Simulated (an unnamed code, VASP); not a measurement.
**One calculation of Be, two programs**

```xyz
2
Lattice="2.2644 0.0000 0.0000 -1.1322 1.9610 0.0000 0.0000 0.0000 3.5593" Properties=species:S:1:pos:R:3 pbc="T T T"
Be    1.1322    0.6537    2.6695
Be    0.0000    1.3074    0.8898
```

Alike in both runs: task relaxation of cell and atoms; functional PBE; k mesh 30 × 30 × 16; occupations gaussian, width 0.1 eV; no spin polarisation.

|  | VASP | unnamed code |
| --- | --- | --- |
| version | VASP 6.6.1 | unnamed code |
| potentials or method | VASP PAW PBE potentials, release 64 (Be) | scalar-relativistic, plane waves, PAW |
| plane-wave cutoff (eV) | 600 | 420 |
| valence electrons in the cell | 4 | 4 |

```csv
,VASP,unnamed code,unnamed code less VASP
"gap on the k mesh at the Fermi level, each at its own relaxed structure (eV)",none,none,-
relaxed volume (Å³/atom),7.92,7.91,-0.009
relaxed length of the cell vector where the two differ most in proportion (Å),3.563,3.562,-0.0014
```

A gap of «none» marks a metal or a gap that the smearing closes.

Cost of the runs:

|  | VASP | unnamed code |
| --- | --- | --- |
| wall time | not given | 47 s |
| run on | 1 core | 1 thread |
| processor | Intel Xeon Platinum 8375C (Ice Lake) | Intel Xeon at 2.5 GHz (Skylake/Cascade Lake) |
| launch command | `mpirun -np 1 vasp_std > vasp.out` | `dft run input.yaml --threads 1 --pin off --max-ram 2560MiB --backend cpu --events-out ev --progress --plain --runs-dir out` |

Each run was timed once on a host shared with other jobs, which can slow it. The unnamed code's time covers its whole relaxation, of 4 steps. The unnamed code was a development build.
